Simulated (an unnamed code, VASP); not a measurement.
# EuBi in VASP and in the unnamed code

The input POSCAR:

```
EuBi
1.0
    0.0000000000      3.7109348306      3.7109348306
    3.7109348306      0.0000000000      3.7109348306
    3.7109348306      3.7109348306      0.0000000000
Eu Bi
1 1
Direct
    0.0000000000      0.0000000000      0.0000000000
    0.2500000000      0.2500000000      0.2500000000
```

Contents of INCAR.step1:

```
PREC = Accurate ; ENCUT = 520
ISMEAR = 0 ; SIGMA = 0.05
LREAL = False ; LASPH = True
NELM = 150 ; ISPIN = 2
MAGMOM = 6 0 ; LMAXMIX = 6
NBANDS = 27 ; GGA = PE
ALGO = Normal ; EDIFF = 1E-4
LWAVE = True ; LCHARG = False
```

The input INCAR.step2:

```
PREC = Accurate ; ENCUT = 520
EDIFF = 1E-6 ; ISMEAR = 0
SIGMA = 0.05 ; LREAL = False
LASPH = True ; NELM = 150
ALGO = Normal ; ISIF = 2
LWAVE = False ; LCHARG = True
ISPIN = 2 ; MAGMOM = 6 0
LORBIT = 11 ; LMAXMIX = 6
METAGGA = R2SCAN ; LMIXTAU = True
LELF = True ; LVHAR = True
NBANDS = 27 ; ISTART = 1
```

File KPOINTS:

```
Automatic mesh
0
Gamma
  8 8 8
```

Input for the unnamed code:

```yaml
crystal:
  lattice:
    - [0.0, 3.7109348306, 3.7109348306]
    - [3.7109348306, 0.0, 3.7109348306]
    - [3.7109348306, 3.7109348306, 0.0]
  atoms:
    - { symbol: Eu, position: [0.0, 0.0, 0.0], spin: 6.0 }
    - { symbol: Bi, position: [0.25, 0.25, 0.25] }
basis:
  ecutwfc: 500
  ecutrho_ratio: 4
kpoints:
  mp_grid: { grid: [8, 8, 8] }
hamiltonian:
  xc: r2scan
scf:
  occupations: { method: gaussian, width: 0.05 }
output:
  forces: true
  stress: true
  eigenvalues: true
  populations: true
  hubbard: { sites: [{ species: Eu, l: f }] }
  write_density: true
  write_potential: true
  elf: true
  volumetric_format: npy
magnetization:
  spin_polarized: true
```

Alike in both runs: task single point; functional r2SCAN; k mesh 8 × 8 × 8; occupations gaussian, width 0.05 eV; collinear spin.

|  | VASP | unnamed code |
| --- | --- | --- |
| version | VASP 6.6.1 | unnamed code |
| potentials or method | VASP PAW PBE potentials, release 64 (Eu, Bi_d) | scalar-relativistic, plane waves, PAW |
| plane-wave cutoff (eV) | 520 | 500 |
| valence electrons in the cell | 32 | 32 |

```tsv
	VASP	unnamed code	unnamed code less VASP
gap on the k mesh at the Fermi level (eV)	none	none	-
pressure (GPa)	-0.4	-0.2	+0.21
net moment per atom (μB)	3.57	3.00	-0.573
size of the moment on the site where the two differ most (μB)	0.11	0.40	+0.285
```

The net moments are unlike, so the other rows may belong to different states. VASP's potentials were made for PBE, not for r2SCAN. Site moments also hang on the region over which each program counts them. A gap of «none» marks a metal or a gap that the smearing closes. The unnamed code's warnings: given moment on shells, stability check not made.

Spin-orbit coupling is off throughout.

Cost of the runs:

- unnamed code: 29 s of wall time on 2 threads of an AMD EPYC 7R43 (Zen 3), started by `dft run input.yaml --threads 2 --pin off --max-ram 2662MiB --backend cpu --events-out ev --progress --plain --runs-dir out`.

Each time is that of a single run on a shared host, so it is rough. A time includes anything else that the run computed. The unnamed code was a development build.
